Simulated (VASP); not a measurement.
# Ta3H (Im-3m) in VASP: single point with PBE

Aim: the single point of Ta3H with PBE.

Program: VASP 6.6.1. These are calculated values, not measurements. Logs are shortened: lines on timing, memory, paths and dates and some standing lists are left out, and cuts for length are marked.

## 1. The cell of the first run

It takes space group Im-3m (No. 229, cubic). The conventional cell has a = 5.140 Å, b = 5.140 Å, c = 5.140 Å, α = 90.00°, β = 90.00°, γ = 90.00°. Ta (site symmetry 4/mmm) has 4 Ta at 2.57 Å and 2 H at 2.57 Å within 3.4 Å. Within 3.4 Å of H (site symmetry m-3m) lie 6 Ta at 2.57 Å.

The cell was generated, and may not be a known phase.

## 2. Single point, PBE

INCAR reads:

```
SYSTEM = Ta3H
ALGO     = Normal         ! electronic algorithm
EDIFF    = 1E-6           ! SCF threshold, eV
ENCUT    = 500            ! plane-wave cutoff, eV
GGA      = PE             ! functional
GGA_COMPAT= .FALSE.      
ISIF     = 2              ! what is computed and relaxed
ISMEAR   = 0              ! smearing method
LASPH    = .TRUE.         ! aspherical terms in the spheres
LCHARG   = .FALSE.        ! write CHGCAR
LREAL    = .FALSE.        ! projectors in reciprocal space
LWAVE    = .FALSE.        ! write WAVECAR
NBANDS   = 25             ! bands
NELM     = 120            ! most SCF steps
PREC     = Accurate       ! precision mode
SIGMA    = 0.1            ! smearing width, eV
```

KPOINTS reads:

```
k-points
0
G
  6 6 6
  0 0 0
```

POSCAR reads:

```
Ta3H
1.0
   -2.5701248004      2.5701248004      2.5701248004
    2.5701248004     -2.5701248004      2.5701248004
    2.5701248004      2.5701248004     -2.5701248004
Ta H
3 1
Direct
    0.5000000000      0.5000000000      0.0000000000
    0.5000000000      0.0000000000      0.5000000000
    0.0000000000      0.5000000000      0.5000000000
    0.0000000000      0.0000000000      0.0000000000
```

Potentials or basis: VASP PAW PBE potentials, release 64 (Ta_pv, H).

Launch:

```
$ cat potpaw_PBE.64/Ta_pv/POTCAR potpaw_PBE.64/H/POTCAR > POTCAR
$ mpirun -np 1 vasp_std > vasp.out
```

OUTCAR:

```text
SYSTEM = Ta3H
   EDIFF = 1E-6
   ENCUT = 500
   GGA = PE
   ISIF = 2
   ISMEAR = 0
   LASPH = .TRUE.
   LREAL = .FALSE.
   NELM = 120
   PREC = Accurate

 ion  position               nearest neighbor table
   1  0.500  0.500  0.000-   2 2.57   3 2.57   2 2.57   3 2.57
   2  0.500  0.000  0.500-   1 2.57   3 2.57   1 2.57   3 2.57
   3  0.000  0.500  0.500-   1 2.57   2 2.57   1 2.57   2 2.57
   4  0.000  0.000  0.000-

  LATTYP: Found a body centered cubic cell.
 ALAT       =     5.1402496008

  Lattice vectors:

 A1 = (  -2.5701248004,   2.5701248004,   2.5701248004)
 A2 = (   2.5701248004,  -2.5701248004,   2.5701248004)
 A3 = (   2.5701248004,   2.5701248004,  -2.5701248004)

Analysis of symmetry for initial positions (statically):
=====================================================================
 Subroutine PRICEL returns:
 Original cell was already a primitive cell.

 Routine SETGRP: Setting up the symmetry group for a
 body centered cubic supercell.

 Subroutine GETGRP returns: Found 48 space group operations
 (whereof 48 operations were pure point group operations)
 out of a pool of 48 trial point group operations.

The static configuration has the point symmetry O_h .

Analysis of symmetry for dynamics (positions and initial velocities):
=====================================================================
 Subroutine PRICEL returns:
 Original cell was already a primitive cell.

 Routine SETGRP: Setting up the symmetry group for a
 body centered cubic supercell.

 Subroutine GETGRP returns: Found 48 space group operations
 (whereof 48 operations were pure point group operations)
 out of a pool of 48 trial point group operations.

The dynamic configuration has the point symmetry O_h .

 Subroutine INISYM returns: Found 48 space group operations
 (whereof 48 operations are pure point group operations),
 and found     1 'primitive' translations

----------------------------------------------------------------------------------------

                                     Primitive cell

  volume of cell :      67.9083

  direct lattice vectors                    reciprocal lattice vectors
    -2.570124800  2.570124800  2.570124800     0.000000000  0.194543082  0.194543082
     2.570124800 -2.570124800  2.570124800     0.194543082  0.000000000  0.194543082
     2.570124800  2.570124800 -2.570124800     0.194543082  0.194543082  0.000000000

  length of vectors
     4.451586736  4.451586736  4.451586736     0.275125465  0.275125465  0.275125465

  position of ions in fractional coordinates (direct lattice)
     0.500000000  0.500000000  0.000000000
     0.500000000  0.000000000  0.500000000
     0.000000000  0.500000000  0.500000000
     0.000000000  0.000000000  0.000000000

  ion indices of the primitive-cell ions
   primitive index   ion index
                 1           1
                 2           2
                 3           3
                 4           4

----------------------------------------------------------------------------------------

 KPOINTS: k-points

Automatic generation of k-mesh.
 Grid dimensions read from file:
 generate k-points for:    6    6    6

 Generating k-lattice:

  Cartesian coordinates                     Fractional coordinates (reciprocal lattice)
     0.000000000  0.032423847  0.032423847     0.166666667  0.000000000  0.000000000
     0.032423847  0.000000000  0.032423847     0.000000000  0.166666667  0.000000000
     0.032423847  0.032423847  0.000000000     0.000000000  0.000000000  0.166666667

  Length of vectors
     0.045854244  0.045854244  0.045854244

  Shift w.r.t. Gamma in fractional coordinates (k-lattice)
     0.000000000  0.000000000  0.000000000

 Subroutine IBZKPT returns following result:
 ===========================================

 Found     16 irreducible k-points:

 Following reciprocal coordinates:
            Coordinates               Weight
  0.000000  0.000000  0.000000      1.000000
  0.166667  0.000000  0.000000     12.000000
  0.333333  0.000000  0.000000     12.000000
  0.500000  0.000000  0.000000      6.000000
  0.166667  0.166667  0.000000     24.000000
  0.333333  0.166667  0.000000     48.000000
[... 8 lines left out ...]
  0.500000  0.500000  0.333333     12.000000
  0.500000  0.500000  0.500000      1.000000
   k-points           NKPTS =     16   k-points in BZ     NKDIM =     16   number of bands    NBANDS=     25
   number of dos      NEDOS =    301   number of ions     NIONS =      4
   total plane-waves  NPLWV =  32768
   dimension x,y,z NGX =    32 NGY =   32 NGZ =   32
   dimension x,y,z NGXF=    64 NGYF=   64 NGZF=   64
   ions per type =               3   1
   NGX,Y,Z   is equivalent  to a cutoff of  11.95, 11.95, 11.95 a.u.
   NGXF,Y,Z  is equivalent  to a cutoff of  23.90, 23.90, 23.90 a.u.
 SYSTEM =  Ta3H
   PREC   = accura    normal or accurate (medium, high low for compatibility)
   ISTART =      0    job   : 0-new  1-cont  2-samecut
   ICHARG =      2    charge: 1-file 2-atom 10-const
   ISPIN  =      1    spin polarized calculation?
   LNONCOLLINEAR =      F non collinear calculations
   LSORBIT =      F    spin-orbit coupling
   LASPH  =      T    aspherical Exc in radial PAW
   ENCUT  =  500.0 eV  36.75 Ry    6.06 a.u.   8.12  8.12  8.12*2*pi/ulx,y,z
   NELM   =    120;   NELMIN=  2; NELMDL= -5     # of ELM steps
   EDIFF  = 0.1E-05   stopping-criterion for ELM
   LREAL  =      F    real-space projection
   EDIFFG = 0.1E-04   stopping-criterion for IOM
   NSW    =      0    number of steps for IOM
   IBRION =     -1    ionic relax: 0-MD 1-quasi-New 2-CG
   NFREE  =      0    steps in history (QN), initial steepest desc. (CG)
   ISIF   =      2    stress and relaxation
   ISYM   =      2    0-nonsym 1-usesym 2-fastsym
   POTIM  = 0.5000    time-step for ionic-motion
   TEBEG  =    0.0;   TEEND  =   0.0 temperature during run
   PSTRESS=    0.0 pullay stress
   NELECT =      34.0000    total number of electrons
   NUPDOWN=      -1.0000    fix difference up-down
   EMIN   =  10.00;   EMAX   =-10.00  energy-range for DOS
   EFERMI =   0.00;   METHOD = LEGACY
   ISMEAR =     0;   SIGMA  =   0.10  broadening in eV -4-tet -1-fermi 0-gaus
   EFERMI_NEDOS =   21; number of points for ismear=-14 and -15
   IALGO  =     38    algorithm
   IMIX   =      4    mixing-type and parameters
     AMIX     =   0.40;   BMIX     =  1.00
     AMIX_MAG =   1.60;   BMIX_MAG =  1.00
  volume/ion in A,a.u.               =      16.98       114.57
  Fermi-wavevector in a.u.,A,eV,Ry     =   1.299951  2.456551 22.992107  1.689872
  Thomas-Fermi vector in A             =   2.431181
   LORBIT       =      0    0 simple, 1 ext, 2 COOP (PROOUT), +10 PAW based schemes
   GGA     = PE    functional components
   LHFCALC =     F    Hartree Fock is set to
   AEXX    =    0.0000 exact exchange contribution
   IVDW    =     0    specifies the selected vdW correction
   LEPSILON=     F    determine dielectric tensor
   LRPA    =     F    only Hartree local field effects (RPA)
 non-spin polarized calculation
 Gauss-broadening in eV      SIGMA  =   0.10
  energy-cutoff  :      500.00
  volume of cell :       67.91
 maximum number of plane-waves:      1754
   NGX = 17   NGY = 17   NGZ = 17

 number of electron      33.9999989 magnetization

 Free energy of the ion-electron system (eV)
  ---------------------------------------------------
  ext. energy  EPLUGINS =         0.00000000
  ---------------------------------------------------
  free energy    TOTEN  =       -33.93970623 eV

  energy without entropy =      -33.91814843  energy(sigma->0) =      -33.92892733

 E-fermi :   4.6198     XC(G=0): -11.4775

 val. band max:        4.6173520490   @ k =   0.5000   0.0000   0.0000
 cond. band min:       4.6407500604   @ k =   0.5000   0.5000   0.5000
 fundamental gap:      0.0233980113
 Fermi energy:         4.6197760730

 k-point     1 :       0.0000    0.0000    0.0000
  band No.  band energies     occupation
      1     -30.7797      2.00000
      2     -30.7797      2.00000
      3     -30.7797      2.00000
      4     -30.0101      2.00000
      5     -30.0101      2.00000
      6     -30.0101      2.00000
[... 17 lines left out ...]
     24       9.7625      0.00000
     25       9.7625      0.00000

 k-point     2 :       0.1667    0.0000    0.0000
  band No.  band energies     occupation
      1     -30.7822      2.00000
      2     -30.6686      2.00000
      3     -30.6611      2.00000
      4     -30.0223      2.00000
      5     -30.0080      2.00000
      6     -30.0026      2.00000
[... 17 lines left out ...]
     24       9.5933      0.00000
     25       9.6408      0.00000

 k-point     3 :       0.3333    0.0000    0.0000
  band No.  band energies     occupation
      1     -30.7871      2.00000
      2     -30.3612      2.00000
      3     -30.3357      2.00000
      4     -30.0413      2.00000
      5     -30.0037      2.00000
      6     -29.9847      2.00000
[... 17 lines left out ...]
     24       8.2360      0.00000
     25       8.7508      0.00000

 k-point     4 :       0.5000    0.0000    0.0000
  band No.  band energies     occupation
      1     -30.7895      2.00000
      2     -30.1139      2.00000
      3     -30.0344      2.00000
      4     -30.0015      2.00000
      5     -29.8832      2.00000
      6     -29.8755      2.00000
[... 17 lines left out ...]
     24       8.0854      0.00000
     25       8.0909      0.00000

 k-point     5 :       0.1667    0.1667    0.0000
  band No.  band energies     occupation
      1     -30.6742      2.00000
      2     -30.6675      2.00000
      3     -30.3395      2.00000
      4     -30.0448      2.00000
      5     -29.9960      2.00000
      6     -29.9957      2.00000
[... 17 lines left out ...]
     24       8.5699      0.00000
     25       8.7958      0.00000

 k-point     6 :       0.3333    0.1667    0.0000
  band No.  band energies     occupation
      1     -30.6766      2.00000
      2     -30.3651      2.00000
      3     -30.0878      2.00000
      4     -30.0012      2.00000
      5     -29.9751      2.00000
      6     -29.8764      2.00000
[... 17 lines left out ...]
     24       7.4982      0.00000
     25       8.4090      0.00000
[... 169 lines left out ...]
 k-point    13 :      -0.3333    0.5000    0.1667
  band No.  band energies     occupation
      1     -30.7058      2.00000
      2     -30.6988      2.00000
      3     -30.4143      2.00000
      4     -29.9927      2.00000
      5     -29.9653      2.00000
      6     -29.9283      2.00000
[... 17 lines left out ...]
     24       8.1929      0.00000
     25       8.4689      0.00000

 k-point    14 :      -0.3333    0.3333    0.3333
  band No.  band energies     occupation
      1     -30.8212      2.00000
      2     -30.8212      2.00000
      3     -30.4332      2.00000
      4     -29.9727      2.00000
      5     -29.9727      2.00000
      6     -29.9188      2.00000
[... 17 lines left out ...]
     24       8.2360      0.00000
     25       9.1136      0.00000

 k-point    15 :       0.5000    0.5000    0.3333
  band No.  band energies     occupation
      1     -30.8320      2.00000
      2     -30.7298      2.00000
      3     -30.7228      2.00000
      4     -29.9629      2.00000
      5     -29.9617      2.00000
      6     -29.9434      2.00000
[... 17 lines left out ...]
     24       8.2840      0.00000
     25       8.9983      0.00000

 k-point    16 :       0.5000    0.5000    0.5000
  band No.  band energies     occupation
      1     -30.8454      2.00000
      2     -30.8454      2.00000
      3     -30.8454      2.00000
      4     -29.9508      2.00000
      5     -29.9508      2.00000
      6     -29.9508      2.00000
[... 17 lines left out ...]
     24       7.3540      0.00000
     25       9.6508      0.00000

------------------------ aborting loop because EDIFF is reached ----------------------------------------

  FORCE on cell =-STRESS in cart. coord.  units (eV):
  Direction    XX          YY          ZZ          XY          YZ          ZX
  --------------------------------------------------------------------------------------
  -------------------------------------------------------------------------------------
  Total        0.1166411      0.1166411      0.1166411      0.0000000     -0.0000000     -0.0000000
  in kB        2.7519432      2.7519432      2.7519432      0.0000000     -0.0000000     -0.0000000
  external PRESSURE =       2.7519432 kB  Pullay stress =       0.0000000 kB

 VOLUME and BASIS-vectors are now :
 -----------------------------------------------------------------------------
  energy-cutoff  :      500.00
  volume of cell :       67.91
      direct lattice vectors                 reciprocal lattice vectors
    -2.570124800  2.570124800  2.570124800     0.000000000  0.194543082  0.194543082
     2.570124800 -2.570124800  2.570124800     0.194543082  0.000000000  0.194543082
     2.570124800  2.570124800 -2.570124800     0.194543082  0.194543082  0.000000000

 POSITION                                       TOTAL-FORCE (eV/Angst)
 -----------------------------------------------------------------------------------
      0.00000      0.00000      2.57012         0.000000     -0.000000      0.000000
      0.00000      2.57012      0.00000         0.000000     -0.000000      0.000000
      2.57012      0.00000      0.00000        -0.000000      0.000000     -0.000000
      0.00000      0.00000      0.00000        -0.000000     -0.000000     -0.000000
 -----------------------------------------------------------------------------------
    total drift:                               -0.000000     -0.000000      0.000000

  FREE ENERGIE OF THE ION-ELECTRON SYSTEM (eV)
  ---------------------------------------------------
  free  energy   TOTEN  =       -33.9397062304 eV

  energy  without entropy=      -33.9181484276  energy(sigma->0) =      -33.92892733
```

Wall time 30 s (1 thread of Intel Xeon 8481C, shared host); peak memory 0.18 GiB.

Results:

```
Free energy            : -33.9397 eV
Pressure               : 0.3 GPa
Band gap on the k mesh : zero (bands 17 and 18 overlap by 3.96 eV)
```

Caveat: spin-orbit coupling is left out, which moves the levels of the heavy elements.

The gap in the log of VASP goes by the Fermi energy; the results here count the filled bands.